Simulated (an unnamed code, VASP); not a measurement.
# One calculation of Cr, two programs

```xyz
1
Lattice="-1.4129 1.4129 1.4129 1.4129 -1.4129 1.4129 1.4129 1.4129 -1.4129" Properties=species:S:1:pos:R:3 pbc="T T T"
Cr    0.0000    0.0000    0.0000
```

Alike in both runs: task single point; functional PBE; k mesh 22 × 22 × 22; occupations gaussian, width 0.05 eV; collinear spin.

|  | VASP | unnamed code |
| --- | --- | --- |
| version | VASP 6.6.1 | unnamed code |
| potentials or method | VASP PAW PBE potentials, release 64 (Cr_pv) | scalar-relativistic, plane waves, PAW |
| plane-wave cutoff (eV) | 520 | 420 |
| valence electrons in the cell | 12 | 14 |

The unnamed code gave:

```
gap on the k mesh at the Fermi level (eV) : none
pressure (GPa)                            : 6.5
net moment per atom (μB)                  : 0.00
```

Task: Estimate VASP's values.

Result: gap on the k mesh at the Fermi level (eV): none; pressure (GPa): 5.9; net moment per atom (μB): 0.00.

A gap of «none» marks a metal or a gap that the smearing closes. VASP's potentials hold 12 valence electrons a cell and the unnamed code's 14, so a difference there can come from the potentials and not from the codes. The unnamed code's warnings: seeded moment not kept.

Run times:

|  | VASP | unnamed code |
| --- | --- | --- |
| wall time | not given | 13 s |
| run on | 1 core | 1 thread |
| processor | AMD EPYC 9R45 (Zen 5) | Arm Neoverse N1 |
| launch command | `mpirun -np 1 vasp_std > vasp.out` | `dft run input.yaml --threads 1 --pin off --max-ram 2560MiB --backend cpu --events-out ev --progress --plain --runs-dir out` |

Each time is that of a single run on a host shared with other jobs, which can slow it. A time includes anything else that the run computed. The unnamed code was a development build.
